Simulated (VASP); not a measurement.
Write the native input for VASP 6.6.1 that does the following.

* Task: single point
* Functional: PBE
* Potentials or basis: VASP PAW PBE potentials, release 64 (Al, N)
* Cutoff: 520 eV
* k mesh: 9 × 9 × 1
* Occupations: gaussian, width 0.1 eV
* Spin: no spin polarisation
* Dipole correction: yes
* Further INCAR settings: ALGO = Normal; EDIFF = 1e-06; NBANDS = 27

The structure of Al9N lies in POSCAR:

```
Al9N
1.0
    2.8535431553      0.0000000000      0.0000000000
   -1.4267715776      2.4712408633      0.0000000000
    0.0000000000      0.0000000000     34.2605581613
Al N
9 1
Direct
    0.3333333333      0.6666666666      0.1167523302
    0.0000000000      0.0000000000      0.1852090271
    0.6666666667      0.3333333333      0.2536657239
    0.0000000000      0.0000000000      0.3221224208
    0.3333333333      0.6666666666      0.3899858396
    0.0000000000      0.0000000000      0.4578168550
    0.6666666667      0.3333333333      0.5268325041
    0.0000000000      0.0000000000      0.5950901740
    0.3333333333      0.6666666666      0.6643370506
    0.3333333333      1.1666666666      0.6920509441
```

The input as run:

INCAR

```
SYSTEM = Al9N
  PREC = Accurate
  ENCUT = 520
  EDIFF = 1E-6
  ISMEAR = 0
  SIGMA = 0.1
  LREAL = .False.
  LASPH = .True.
  NELM = 100
  ALGO = Normal
  ISIF = 2
  LWAVE = .False.
  LCHARG = .False.
  LDIPOL = .True.
  IDIPOL = 3
  DIPOL = 0.5 0.5 0.420
  GGA = PE
  NBANDS = 27
```

KPOINTS

```
regular mesh
0
Gamma
  9 9 1
  0 0 0
```

Potentials or basis: VASP PAW PBE potentials, release 64 (Al, N).

The run is started by

```bash
$ cat potpaw_PBE.64/Al/POTCAR potpaw_PBE.64/N/POTCAR > POTCAR
$ mpirun -np 1 vasp_std > vasp.out
```

Results of the run:

| Item | Value |
| --- | --- |
| Largest force | 0.213 eV/Å |
| Band gap on the k mesh | zero (bands 16 and 17 overlap by 2.72 eV) |

Wall time 16 min on 1 thread of Intel(R) Xeon(R) Platinum 8375C CPU @ 2.90GHz (Ice Lake) (shared host), peak memory 0.43 GiB.
